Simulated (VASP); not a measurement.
# BaTe in VASP: a series of runs, part 2 of 2

VASP 6.6.1. Earlier steps stand in the parts before.

## Step 4: Single point, PBE

INCAR reads:

```
PREC = Accurate
ENCUT = 520
EDIFF = 1E-6
ISMEAR = 0
SIGMA = 0.1
LREAL = F
LASPH = T
NELM = 100
ALGO = Normal
ISIF = 2
LWAVE = F
LCHARG = T
GGA = PE
LELF = T
LVHAR = T
NBANDS = 15
```

KPOINTS reads:

```
regular mesh
0
Gamma
  8 8 8
```

POSCAR reads:

```
BaTe
1.0
    0.0000000000      3.4100000000      3.4100000000
    3.4100000000      0.0000000000      3.4100000000
    3.4100000000      3.4100000000      0.0000000000
Ba Te
1 1
Direct
   -0.0040420000      0.0070370000     -0.0072940000
    0.5045320000      0.5000230000      0.5071330000
```

Potentials or basis: VASP PAW PBE potentials, release 64 (Ba_sv, Te).

The run is started by

```
$ cat potpaw_PBE.64/Ba_sv/POTCAR potpaw_PBE.64/Te/POTCAR > POTCAR
$ mpirun -np 1 vasp_std > vasp.out
```

OUTCAR:

```text
PREC = Accurate
   ENCUT = 520
   EDIFF = 1E-6
   ISMEAR = 0
   LREAL = F
   LASPH = T
   NELM = 100
   ISIF = 2
   GGA = PE

 ion  position               nearest neighbor table
   1  0.996  0.007  0.993-   2 3.33   2 3.39   2 3.41   2 3.42   2 3.44   2 3.49
   2  0.505  0.500  0.507-   1 3.33   1 3.39   1 3.41   1 3.42   1 3.44   1 3.49

  LATTYP: Found a face centered cubic cell.
 ALAT       =     6.8200000000

  Lattice vectors:

 A1 = (   0.0000000000,   3.4100000000,   3.4100000000)
 A2 = (   3.4100000000,   0.0000000000,   3.4100000000)
 A3 = (   3.4100000000,   3.4100000000,   0.0000000000)

Analysis of symmetry for initial positions (statically):
=====================================================================
 Subroutine PRICEL returns:
 Original cell was already a primitive cell.

 Routine SETGRP: Setting up the symmetry group for a
 face centered cubic supercell.

 Subroutine GETGRP returns: Found  1 space group operations
 (whereof  1 operations were pure point group operations)
 out of a pool of 48 trial point group operations.

The static configuration has the point symmetry C_1 .

Analysis of symmetry for dynamics (positions and initial velocities):
=====================================================================
 Subroutine PRICEL returns:
 Original cell was already a primitive cell.

 Routine SETGRP: Setting up the symmetry group for a
 face centered cubic supercell.

 Subroutine GETGRP returns: Found  1 space group operations
 (whereof  1 operations were pure point group operations)
 out of a pool of 48 trial point group operations.

The dynamic configuration has the point symmetry C_1 .

 Subroutine INISYM returns: Found  1 space group operations
 (whereof  1 operations are pure point group operations),
 and found     1 'primitive' translations

----------------------------------------------------------------------------------------

                                     Primitive cell

  volume of cell :      79.3036

  direct lattice vectors                    reciprocal lattice vectors
     0.000000000  3.410000000  3.410000000    -0.146627566  0.146627566  0.146627566
     3.410000000  0.000000000  3.410000000     0.146627566 -0.146627566  0.146627566
     3.410000000  3.410000000  0.000000000     0.146627566  0.146627566 -0.146627566

  length of vectors
     4.822468248  4.822468248  4.822468248     0.253966394  0.253966394  0.253966394

  position of ions in fractional coordinates (direct lattice)
     0.995958000  0.007037000  0.992706000
     0.504532000  0.500023000  0.507133000

  ion indices of the primitive-cell ions
   primitive index   ion index
                 1           1
                 2           2

----------------------------------------------------------------------------------------

 KPOINTS: regular mesh

Automatic generation of k-mesh.
 Grid dimensions read from file:
 generate k-points for:    8    8    8

 Generating k-lattice:

  Cartesian coordinates                     Fractional coordinates (reciprocal lattice)
    -0.018328446  0.018328446  0.018328446     0.125000000  0.000000000  0.000000000
     0.018328446 -0.018328446  0.018328446     0.000000000  0.125000000  0.000000000
     0.018328446  0.018328446 -0.018328446     0.000000000  0.000000000  0.125000000

  Length of vectors
     0.031745799  0.031745799  0.031745799

  Shift w.r.t. Gamma in fractional coordinates (k-lattice)
[... 36 lines left out ...]
   total plane-waves  NPLWV =  46656
   dimension x,y,z NGX =    36 NGY =   36 NGZ =   36
   dimension x,y,z NGXF=    72 NGYF=   72 NGZF=   72
   ions per type =               1   1
   NGX,Y,Z   is equivalent  to a cutoff of  12.41, 12.41, 12.41 a.u.
   NGXF,Y,Z  is equivalent  to a cutoff of  24.82, 24.82, 24.82 a.u.
 SYSTEM =  unknown system
   PREC   = accura    normal or accurate (medium, high low for compatibility)
   ISTART =      0    job   : 0-new  1-cont  2-samecut
   ICHARG =      2    charge: 1-file 2-atom 10-const
   ISPIN  =      1    spin polarized calculation?
   LNONCOLLINEAR =      F non collinear calculations
   LSORBIT =      F    spin-orbit coupling
   LASPH  =      T    aspherical Exc in radial PAW
   ENCUT  =  520.0 eV  38.22 Ry    6.18 a.u.   8.97  8.97  8.97*2*pi/ulx,y,z
   NELM   =    100;   NELMIN=  2; NELMDL= -5     # of ELM steps
   EDIFF  = 0.1E-05   stopping-criterion for ELM
   LREAL  =      F    real-space projection
   EDIFFG = 0.1E-04   stopping-criterion for IOM
   NSW    =      0    number of steps for IOM
   IBRION =     -1    ionic relax: 0-MD 1-quasi-New 2-CG
   NFREE  =      0    steps in history (QN), initial steepest desc. (CG)
   ISIF   =      2    stress and relaxation
   ISYM   =      2    0-nonsym 1-usesym 2-fastsym
   POTIM  = 0.5000    time-step for ionic-motion
   TEBEG  =    0.0;   TEEND  =   0.0 temperature during run
   PSTRESS=    0.0 pullay stress
   NELECT =      16.0000    total number of electrons
   NUPDOWN=      -1.0000    fix difference up-down
   EMIN   =  10.00;   EMAX   =-10.00  energy-range for DOS
   EFERMI =   0.00;   METHOD = LEGACY
   ISMEAR =     0;   SIGMA  =   0.10  broadening in eV -4-tet -1-fermi 0-gaus
   EFERMI_NEDOS =   21; number of points for ismear=-14 and -15
   IALGO  =     38    algorithm
   IMIX   =      4    mixing-type and parameters
     AMIX     =   0.40;   BMIX     =  1.00
     AMIX_MAG =   1.60;   BMIX_MAG =  1.00
  volume/ion in A,a.u.               =      39.65       267.58
  Fermi-wavevector in a.u.,A,eV,Ry     =   0.960175  1.814468 12.543704  0.921936
  Thomas-Fermi vector in A             =   2.089436
   LORBIT       =      0    0 simple, 1 ext, 2 COOP (PROOUT), +10 PAW based schemes
   GGA     = PE    functional components
   LHFCALC =     F    Hartree Fock is set to
   AEXX    =    0.0000 exact exchange contribution
   IVDW    =     0    specifies the selected vdW correction
   LEPSILON=     F    determine dielectric tensor
   LRPA    =     F    only Hartree local field effects (RPA)
 non-spin polarized calculation
 Gauss-broadening in eV      SIGMA  =   0.10
  energy-cutoff  :      520.00
  volume of cell :       79.30
 maximum number of plane-waves:      2150
   NGX = 17   NGY = 17   NGZ = 17

 number of electron      16.0000001 magnetization

 Free energy of the ion-electron system (eV)
  ---------------------------------------------------
  ext. energy  EPLUGINS =         0.00000000
  ---------------------------------------------------
  free energy    TOTEN  =        -8.50230885 eV

  energy without entropy =       -8.50230885  energy(sigma->0) =       -8.50230885

 E-fermi :   3.2513     XC(G=0):  -8.5635

 val. band max:        2.7839216994   @ k =   0.0000   0.0000   0.0000
 cond. band min:       4.1277014006   @ k =   0.5000   0.0000   0.5000
 fundamental gap:      1.3437797011
 Fermi energy:         3.2512501229

 k-point     1 :       0.0000    0.0000    0.0000
  band No.  band energies     occupation
      1     -24.0324      2.00000
      2      -9.2106      2.00000
      3      -9.2058      2.00000
      4      -9.2054      2.00000
      5      -6.9298      2.00000
      6       2.7817      2.00000
      7       2.7820      2.00000
      8       2.7839      2.00000
      9       5.6594      0.00000
     10       5.6742      0.00000
     11       5.6767      0.00000
     12       6.0208      0.00000
     13       6.3658      0.00000
     14       6.3871      0.00000
[... 401 lines left out ...]
      2      -9.4778      2.00000
      3      -9.2382      2.00000
      4      -9.2269      2.00000
      5      -6.5041      2.00000
      6       1.3049      2.00000
      7       2.2295      2.00000
      8       2.3432      2.00000
      9       5.3133      0.00000
     10       6.5670      0.00000
     11       6.6924      0.00000
     12       7.1868      0.00000
     13       7.2318      0.00000
     14       9.1813      0.00000
     15      11.4047      0.00000

 [... further k-points ...]

------------------------ aborting loop because EDIFF is reached ----------------------------------------

  FORCE on cell =-STRESS in cart. coord.  units (eV):
  Direction    XX          YY          ZZ          XY          YZ          ZX
  --------------------------------------------------------------------------------------
  -------------------------------------------------------------------------------------
  Total        2.0934890      2.2192669      2.0796440     -0.0127708     -0.0026838     -0.0008576
  in kB       42.2949126     44.8360136     42.0152018     -0.2580085     -0.0542215     -0.0173271
  external PRESSURE =      43.0487094 kB  Pullay stress =       0.0000000 kB

 VOLUME and BASIS-vectors are now :
 -----------------------------------------------------------------------------
  energy-cutoff  :      520.00
  volume of cell :       79.30
      direct lattice vectors                 reciprocal lattice vectors
     0.000000000  3.410000000  3.410000000    -0.146627566  0.146627566  0.146627566
     3.410000000  0.000000000  3.410000000     0.146627566 -0.146627566  0.146627566
     3.410000000  3.410000000  0.000000000     0.146627566  0.146627566 -0.146627566

 POSITION                                       TOTAL-FORCE (eV/Angst)
 -----------------------------------------------------------------------------------
      3.40912      6.78134      3.42021         0.077009      0.244563      0.016133
      3.43440      3.44978      3.42553        -0.077009     -0.244563     -0.016133
 -----------------------------------------------------------------------------------
    total drift:                                0.000050      0.000008     -0.000047

  FREE ENERGIE OF THE ION-ELECTRON SYSTEM (eV)
  ---------------------------------------------------
  free  energy   TOTEN  =        -8.5023088525 eV

  energy  without entropy=       -8.5023088525  energy(sigma->0) =       -8.50230885
```

stdout:

```text
POSCAR found type information on POSCAR BaTe
 POSCAR found :  2 types and       2 ions
 scaLAPACK will be used
 LDA part: xc-table for (Slater+PW92), standard interpolation
 POSCAR, INCAR and KPOINTS ok, starting setup
 FFT: planning ... GRIDC
 FFT: planning ... GRID_SOFT
 FFT: planning ... GRID
 WAVECAR not read
 entering main loop
```

Run time: 91 s. Hardware: 1 thread of Intel Xeon 6975P-C (Granite Rapids), shared host; peak memory 0.46 GiB.

What came out:

- Free energy: -8.5023 eV
- Pressure: 4.3 GPa
- Largest force: 0.257 eV/Å
- Band gap on the k mesh: 1.34 eV (least direct gap 1.71 eV)

Forces on the atoms (eV/Å):
```
Ba   0.077  0.245  0.016
Te  -0.077 -0.245 -0.016
```

Stress tensor (GPa, compression positive):
```
 4.23 -0.03  0.00
-0.03  4.48 -0.01
 0.00 -0.01  4.20
```

Caveat: the cell stands under pressure; spin-orbit coupling is left out, which moves the levels of the heavy elements.

## Step 5: Single point, PBE

INCAR reads:

```
  PREC = Accurate
  ENCUT = 520
  EDIFF = 1E-6
  ISMEAR = 0
  SIGMA = 0.1
  LREAL = F
  LASPH = T
  NELM = 100
  ALGO = Normal
  ISIF = 2
  LWAVE = F
  LCHARG = F
  GGA = PE
  NBANDS = 15
```

KPOINTS reads:

```
regular mesh
0
Gamma
  9 9 9
```

POSCAR is that of step 4.

The run is started by

```
$ cat potpaw_PBE.64/Ba_sv/POTCAR potpaw_PBE.64/Te/POTCAR > POTCAR
$ mpirun -np 1 vasp_std > vasp.out
```

Wall time 2 min (1 thread of Intel Xeon 6975P-C (Granite Rapids), shared host); peak memory 0.57 GiB.

The run converged. Its results:

```yaml
Free_energy: -8.5024 eV
Pressure: 4.3 GPa
Largest_force: 0.257 eV/Å
Band_gap_on_the_k_mesh: 1.38 eV (least direct gap 1.75 eV)
```

Forces on the atoms (eV/Å):
```
Ba   0.077  0.245  0.016
Te  -0.077 -0.245 -0.016
```

Stress tensor (GPa, compression positive):
```
 4.23 -0.03  0.00
-0.03  4.48 -0.01
 0.00 -0.01  4.20
```

Levels at points of the mesh, in eV from the valence-band top:
| k point | band 6 | band 7 | band 8 | band 9 | band 10 | band 11 |
| --- | --- | --- | --- | --- | --- | --- |
| (0.00, 0.00, 0.00) | 0.00 | 0.00 | 0.00 | 2.88 | 2.89 | 2.89 |

Caveat: the cell stands under pressure; spin-orbit coupling is left out, which moves the levels of the heavy elements. Expect the measured gap to be larger: semilocal functionals such as PBE lack the derivative discontinuity.

## Step 6: Relaxation of cell and atoms, revPBE (40.44 Å³/atom)

This run uses another cell than the first one, of 40.44 Å³/atom.

POSCAR reads:

```
BaTe
1.0
    0.0000000000      3.4325834396      3.4325834396
    3.4325834396      0.0000000000      3.4325834396
    3.4325834396      3.4325834396      0.0000000000
Ba Te
1 1
Direct
    0.0000000000      0.0000000000      0.0000000000
    0.5000000000      0.5000000000      0.5000000000
```

INCAR.step1 reads:

```
ALGO = Normal ; EDIFF = 1E-6
EDIFFG = -0.005 ; EFERMI = MIDGAP
ENCUT = 280 ; GGA = RE
GGA_COMPAT = False ; IBRION = 2
ISIF = 3 ; ISMEAR = 0
LASPH = True ; LCHARG = False
LREAL = False ; LWAVE = False
NELM = 120 ; NELMIN = 4
NSW = 80 ; POTIM = 0.5
PREC = Accurate ; SIGMA = 0.03
```

INCAR.step3 reads:

```
ALGO = Normal ; EDIFF = 1E-6
EFERMI = MIDGAP ; ENCUT = 280
GGA = RE ; GGA_COMPAT = False
ISIF = 2 ; ISMEAR = 0
LASPH = True ; LCHARG = False
LREAL = False ; LWAVE = False
NELM = 120 ; PREC = Accurate
SIGMA = 0.03
```

KPOINTS reads:

```
Automatic mesh
0
Gamma
  5 5 5
  0 0 0
```

Potentials or basis: VASP PAW PBE potentials, release 64 (Ba_sv, Te).

The run is started by

```
$ cat potpaw_PBE.64/Ba_sv/POTCAR potpaw_PBE.64/Te/POTCAR > POTCAR
$ cp INCAR.step1 INCAR
$ cp POSCAR.step1 POSCAR
$ mpirun -np 1 vasp_std > vasp.out
$ cp CONTCAR POSCAR
$ mpirun -np 1 vasp_std > vasp.out
$ cp CONTCAR POSCAR
$ cp INCAR.step3 INCAR
$ mpirun -np 1 vasp_std > vasp.out
```

It took 21 s on 1 thread of AMD EPYC 9R45 (Zen 5), shared host; peak memory 0.12 GiB.

It converged, with:

* Free energy: -8.1481 eV
* Relaxed volume: 45.96 Å³/atom
* Relaxed cell: a = 5.066 Å, b = 5.066 Å, c = 5.066 Å, α = 60.00°, β = 60.00°, γ = 60.00°
* Space group after relaxing (to 0.1 Å): Fm-3m (No. 225)
* Energy gained by relaxing: 68.0 meV/atom
* Ionic steps: 6
* Pressure after relaxing: 0.0 GPa
* Band gap on the k mesh: 1.84 eV (least direct gap 2.20 eV)

Step by step:
```csv
step,energy change (eV),largest force (eV/Å),pressure (GPa),volume (Å³)
1,0.0000,0.0000,4.38,80.89
2,-0.1280,0.0000,-0.70,94.54
3,-0.1340,0.0000,0.02,91.80
4,-0.1340,0.0000,-0.03,92.03
5,-0.1340,0.0000,-0.01,91.93
6,-0.1360,0.0000,0.01,91.93
```

Final structure:
```xyz
2
Lattice="0.0000 3.5821 3.5821 3.5821 0.0000 3.5821 3.5821 3.5821 0.0000" Properties=species:S:1:pos:R:3 pbc="T T T"
Ba    0.0000    0.0000    0.0000
Te    3.5821    3.5821    3.5821
```

Levels at points of the mesh, in eV from the valence-band top:
| k point | band 5 | band 6 | band 7 | band 8 | band 9 | band 10 | band 11 | band 12 |
| --- | --- | --- | --- | --- | --- | --- | --- | --- |
| (0.00, 0.00, 0.00) | -9.36 | 0.00 | 0.00 | 0.00 | 2.79 | 3.03 | 3.03 | 3.03 |

Caveat: the PAW data sets were made with another functional, which shifts forces and pressure a little; spin-orbit coupling is left out, which moves the levels of the heavy elements; an odd mesh through Γ misses points on the zone boundary, where band edges can lie.

## Step 7: Relaxation of cell and atoms, revPBE (40.44 Å³/atom)

This run uses another cell than the first one, of 40.44 Å³/atom.

POSCAR is that of step 6.

INCAR.step1 reads:

```
ALGO = Normal ; EDIFF = 1E-7
EDIFFG = -0.002 ; EFERMI = MIDGAP
ENCUT = 650 ; GGA = RE
GGA_COMPAT = False ; IBRION = 2
ISIF = 3 ; ISMEAR = 0
LASPH = True ; LCHARG = False
LREAL = False ; LWAVE = False
NELM = 120 ; NELMIN = 4
NSW = 80 ; POTIM = 0.5
PREC = Accurate ; SIGMA = 0.03
```

INCAR.step4 reads:

```
ALGO = Normal ; EDIFF = 1E-7
EFERMI = MIDGAP ; ENCUT = 650
GGA = RE ; GGA_COMPAT = False
ISIF = 2 ; ISMEAR = 0
LASPH = True ; LCHARG = False
LREAL = False ; LWAVE = False
NELM = 120 ; PREC = Accurate
SIGMA = 0.03
```

KPOINTS reads:

```
Automatic mesh
0
Gamma
  7 7 7
  0 0 0
```

The run is started by

```
$ cat potpaw_PBE.64/Ba_sv/POTCAR potpaw_PBE.64/Te/POTCAR > POTCAR
$ cp INCAR.step1 INCAR
$ cp POSCAR.step1 POSCAR
$ mpirun -np 1 vasp_std > vasp.out
$ cp CONTCAR POSCAR
$ mpirun -np 1 vasp_std > vasp.out
$ cp CONTCAR POSCAR
$ mpirun -np 1 vasp_std > vasp.out
$ cp CONTCAR POSCAR
$ cp INCAR.step4 INCAR
$ mpirun -np 1 vasp_std > vasp.out
```

It took 2.3 min on 1 thread of AMD EPYC 9R45 (Zen 5), shared host; peak memory 0.23 GiB.

It converged, with:

```
Free energy                           : -8.1507 eV
Relaxed volume                        : 45.97 Å³/atom
Relaxed cell                          : a = 5.066 Å, b = 5.066 Å, c = 5.066 Å, α = 60.00°, β = 60.00°, γ = 60.00°
Space group after relaxing (to 0.1 Å) : Fm-3m (No. 225)
Energy gained by relaxing             : 67.4 meV/atom
Ionic steps                           : 7
Pressure after relaxing               : 0.0 GPa
Band gap on the k mesh                : 1.79 eV (least direct gap 2.17 eV)
```

Step by step:
| step | energy change (eV) | largest force (eV/Å) | pressure (GPa) | volume (Å³) |
| --- | --- | --- | --- | --- |
| 1 | 0.0000 | 0.0000 | 4.37 | 80.89 |
| 2 | -0.1290 | 0.0000 | -0.66 | 94.50 |
| 3 | -0.1344 | 0.0000 | 0.02 | 91.87 |
| 4 | -0.1344 | 0.0000 | -0.04 | 92.10 |
| 5 | -0.1344 | 0.0000 | 0.00 | 91.95 |
| 6 | -0.1349 | 0.0000 | 0.00 | 91.95 |
| 7 | -0.1349 | 0.0000 | 0.00 | 91.95 |

Final structure:
```yaml
crystal:
  lattice:
    - [0.00000, 3.58235, 3.58235]
    - [3.58235, 0.00000, 3.58235]
    - [3.58235, 3.58235, 0.00000]
  atoms:
    - { symbol: Ba, position: [0.00000, 0.00000, 0.00000] }
    - { symbol: Te, position: [0.50000, 0.50000, 0.50000] }
```

Levels at points of the mesh, in eV from the valence-band top:
```csv
k point,band 5,band 6,band 7,band 8,band 9,band 10,band 11,band 12
"(0.00, 0.00, 0.00)",-9.36,0.00,0.00,0.00,2.79,3.03,3.03,3.03
```

Caveat: the PAW data sets were made with another functional, which shifts forces and pressure a little; spin-orbit coupling is left out, which moves the levels of the heavy elements; an odd mesh through Γ misses points on the zone boundary, where band edges can lie.

## Step 8: Overview

| task | level | potentials or basis | cell | k mesh | cutoff (eV) | smearing | dipole correction | tolerance level | purpose | passes | gap on the mesh (eV) | pressure (GPa) | relaxed volume (Å³/atom) | largest force (eV/Å) |
| --- | --- | --- | --- | --- | --- | --- | --- | --- | --- | --- | --- | --- | --- | --- |
| single point | LDA | VASP PAW LDA potentials, release 64 (Ba_sv, Te) | a = 4.822 Å, angles 60.0°, 2 atoms, atomic positions A | 11 × 11 × 11 | 520 | methfessel-paxton 0.05 eV | no | - | - | - | 1.23 | 1.2 | - | - |
| single point | PBE | VASP PAW PBE potentials, release 64 (Ba_sv, Te) | a = 4.822 Å, angles 60.0°, 2 atoms, atomic positions B | 6 × 6 × 6 | 520 | gaussian 0.1 eV | no | - | - | - | 1.34 | 4.3 | - | 0.26 |
| single point | PBE | VASP PAW PBE potentials, release 64 (Ba_sv, Te) | a = 4.822 Å, angles 60.0°, 2 atoms, atomic positions B | 8 × 8 × 8 | 520 | gaussian 0.1 eV | no | - | - | - | 1.34 | 4.3 | - | 0.26 |
| single point | PBE | VASP PAW PBE potentials, release 64 (Ba_sv, Te) | a = 4.822 Å, angles 60.0°, 2 atoms, atomic positions B | 9 × 9 × 9 | 520 | gaussian 0.1 eV | no | - | - | - | 1.38 | 4.3 | - | 0.26 |
| relaxation of cell and atoms | revPBE | VASP PAW PBE potentials, release 64 (Ba_sv, Te) | relaxed from a = 4.854 Å, angles 60.0°, 2 atoms, atomic positions A | 5 × 5 × 5 | 280 | gaussian 0.03 eV | - | screening | cell | 2 | 1.84 | 0.0 | 45.96 | - |
| relaxation of cell and atoms | revPBE | VASP PAW PBE potentials, release 64 (Ba_sv, Te) | relaxed from a = 4.854 Å, angles 60.0°, 2 atoms, atomic positions A | 7 × 7 × 7 | 650 | gaussian 0.03 eV | - | screening | cell | 3 | 1.79 | 0.0 | 45.97 | - |

Alike in all rows: no spin polarisation.

Caveats: spin-orbit coupling is left out, which moves the levels of the heavy elements; an odd mesh through Γ misses points on the zone boundary, where band edges can lie (at least some runs); the cell stands under pressure (at least some runs); the PAW data sets were made with another functional, which shifts forces and pressure a little (at least some runs).

Total energies depend on the potentials used, so only differences within one code and one set of settings carry meaning.
